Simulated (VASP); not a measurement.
Set up this calculation in VASP 6.6.1, as the native input.

| Item | Value |
| --- | --- |
| Task | relaxation of cell and atoms |
| Functional | PBE |
| Potentials or basis | VASP PAW PBE potentials, release 64 (Mn_pv) |
| Cutoff | 600 eV |
| k mesh | 9 × 9 × 9 |
| Occupations | gaussian, width 0.1 eV |
| Spin | no spin polarisation |
| Dipole correction | no |
| Further INCAR settings | ALGO = Fast; EDIFF = 1e-07; IBRION = 2; EDIFFG = -0.04; NSW = 90; ISIF = 3 |

The structure of Mn lies in POSCAR:

```
Mn
1.0
    4.8082004006      2.7760157956      0.8587045628
   -4.8082004006      2.7760157956      0.8587045628
    0.0000000000     -5.5520315912      0.8587045628
Mn
6
Direct
    0.4601365873      0.2266286867      0.0556046492
    0.0556046492      0.4601365873      0.2266286867
    0.2266286867      0.0556046492      0.4601365873
    0.5398634127      0.7733713133      0.9443953508
    0.9443953508      0.5398634127      0.7733713133
    0.7733713133      0.9443953508      0.5398634127
```

One way to write it, as run:

INCAR

```
PREC = Accurate ; ENCUT = 600
EDIFF = 1E-7 ; ISMEAR = 0
SIGMA = 0.1 ; LREAL = F
LASPH = T ; NELM = 60
ALGO = Fast ; ISIF = 3
LWAVE = F ; LCHARG = F
GGA = PE ; IBRION = 2
NSW = 90 ; EDIFFG = -0.04
```

KPOINTS

```
Automatic mesh
0
Gamma
  9 9 9
```

Potentials or basis: VASP PAW PBE potentials, release 64 (Mn_pv).

Run with:

```sh
$ cat potpaw_PBE.64/Mn_pv/POTCAR > POTCAR
$ mpirun -np 1 vasp_std > vasp.out
```

Results of the run:

The relaxed volume is 11.47 Å³/atom. The relaxed cell is a = 5.627 Å, b = 5.627 Å, c = 5.627 Å, α = 117.73°, β = 117.73°, γ = 117.73°, the space group after relaxing (to 0.1 Å) is R-3 (No. 148) and the energy gained by relaxing is 0.2 meV/atom. The ionic steps are 2 and the pressure after relaxing is 0.0 GPa. The largest force after relaxing is 0.026 eV/Å and the band gap on the k mesh is zero (bands 39 and 40 overlap by 0.92 eV).

Caveat: the run has no spin polarisation.

It took 51 min on 1 thread of Oxide Virtual Turin-like Processor, with other jobs on the host, peak memory 0.52 GiB.
